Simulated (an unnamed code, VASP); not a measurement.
One calculation of CuAu, two programs

```xyz
2
Lattice="2.8280 0.0000 0.0000 0.0000 2.8280 0.0000 0.0000 0.0000 3.6700" Properties=species:S:1:pos:R:3 pbc="T T T"
Cu    1.4140    1.4140    1.8350
Au    0.0000    0.0000    0.0000
```

Change from the starting cell: strain +0.0100 x Voigt [1, 1, 0, 0, 0, 0], atoms carried along.

Alike in both runs: task single point; functional PBEsol; k mesh 18 × 18 × 14; occupations gaussian, width 0.15 eV; no spin polarisation.

|  | VASP | unnamed code |
| --- | --- | --- |
| version | VASP 6.6.1 | unnamed code |
| potentials or method | VASP PAW PBE potentials, release 64 (Cu, Au) | scalar-relativistic, plane waves, PAW |
| plane-wave cutoff (eV) | 520 | 420 |
| valence electrons in the cell | 22 | 38 |

The unnamed code gave:

* gap on the k mesh at the Fermi level (eV): none
* pressure (GPa): -5.0
* traceless stress, the component that is largest in VASP (GPa): -0.24

**Question.** Which values does VASP return?

**Answer.** gap on the k mesh at the Fermi level (eV): none; pressure (GPa): -5.0; traceless stress, the component that is largest in VASP (GPa): -0.19.

VASP's potentials were made for PBE, not for PBEsol. A gap of «none» marks a metal or a gap that the smearing closes. The functional is the same, so the differences come from potentials, cutoffs and numerics. VASP's potentials hold 22 valence electrons a cell and the unnamed code's 38, so a difference there can come from the potentials and not from the codes.

Spin-orbit coupling is off throughout.

Run times:

|  | VASP | unnamed code |
| --- | --- | --- |
| wall time | not given | 11 s |
| run on | 1 core | 1 thread |
| processor | AMD EPYC 9R14 (Zen 4) | Arm Neoverse V2 |
| launch command | `mpirun -np 1 vasp_std > vasp.out` | `dft run input.yaml --threads 1 --pin off --max-ram 2560MiB --backend cpu --events-out ev --progress --plain --runs-dir out` |

Each run was timed once on a host shared with other jobs, which can slow it. A run may also have computed things that aren't shown. The unnamed code was a development build.
